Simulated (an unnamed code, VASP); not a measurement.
InSb: VASP beside the unnamed code

The input INCAR:

```
  PREC = Accurate
  ENCUT = 520
  EDIFF = 1E-6
  ISMEAR = -1
  SIGMA = 0.08
  LREAL = F
  LASPH = T
  NELM = 80
  ALGO = Normal
  ISIF = 2
  LWAVE = F
  LCHARG = F
  GGA = PE
  NBANDS = 26
```

The input KPOINTS:

```
Automatic mesh
0
Gamma
  6 6 11
```

The input POSCAR:

```
InSb
1.0
    5.4274949263      0.0000000000      0.0000000000
    0.0000000000      5.7871665146      0.0000000000
    0.0000000000      0.0000000000      3.1033072539
In Sb
2 2
Direct
    0.0000000000      0.0000000000      0.0000000000
    0.5000000000      0.5000000000      0.0000000000
    0.5000000000      0.0000000000      0.8350000000
    0.0000000000      0.5000000000      0.1650000000
```

Input for the unnamed code:

```yaml
crystal:
  lattice:
    - [5.4274949263, 0.0, 0.0]
    - [0.0, 5.7871665146, 0.0]
    - [0.0, 0.0, 3.1033072539]
  atoms:
    - { symbol: In, position: [0.0, 0.0, 0.0] }
    - { symbol: In, position: [0.5, 0.5, 0.0] }
    - { symbol: Sb, position: [0.5, 0.0, 0.835] }
    - { symbol: Sb, position: [0.0, 0.5, 0.165] }
kpoints:
  mp_grid: { grid: [6, 6, 11] }
  band_path:
    path:
      - [0.0, 0.0, 0.0]
      - [0.5, 0.0, 0.0]
      - [0.5, 0.5, 0.0]
      - [0.0, 0.5, 0.0]
      - [0.0, 0.0, 0.0]
      - [0.0, 0.0, 0.5]
      - [0.5, 0.0, 0.5]
      - [0.5, 0.5, 0.5]
      - [0.0, 0.5, 0.5]
    npoints: 5
scf:
  occupations: { method: fermi_dirac, width: 0.08 }
hamiltonian:
  xc: pbe
  pseudopotentials: { kind: all_electron, lapw: { basis_error: 0.001 } }
output:
  forces: true
  stress: true
  eigenvalues: true
```

Change from the starting cell: volume scaled by 1.04.

Alike in both runs: task single point; functional PBE; k mesh 6 × 6 × 11; occupations fermi-dirac, width 0.08 eV; no spin polarisation.

```csv
,VASP,unnamed code
version,VASP 6.6.1,unnamed code
potentials or method,"VASP PAW PBE potentials, release 64 (In_d, Sb), cutoff 520 eV","all-electron LAPW, scalar-relativistic"
```

```tsv
	VASP	unnamed code	unnamed code less VASP
pressure (GPa)	13.4	13.5	+0.03
traceless stress, the component that is largest in VASP (GPa)	10.54	10.56	+0.014
rms of the force components (eV/Å)	0.284	0.285	+0.0005
```

Atom by atom the forces differ by 0.001 eV/Å (rms over components). The unnamed code ran all-electron here, and VASP with PAW potentials.

Neither program's run includes spin-orbit coupling.

Time and hardware:

|  | VASP | unnamed code |
| --- | --- | --- |
| wall time | not given | 89 s |
| run on | 1 core | 1 thread |
| processor | virtual AMD Turin | Intel Xeon Platinum 8488C (Sapphire Rapids) |
| launch command | `mpirun -np 1 vasp_std > vasp.out` | `dft run input.yaml --threads 1 --pin off --max-ram 4096MiB --backend cpu --events-out ev --progress --plain --runs-dir out` |

Each time is that of a single run on a shared host, so it is rough. A run may also have computed things that aren't shown. The unnamed code was a development build.
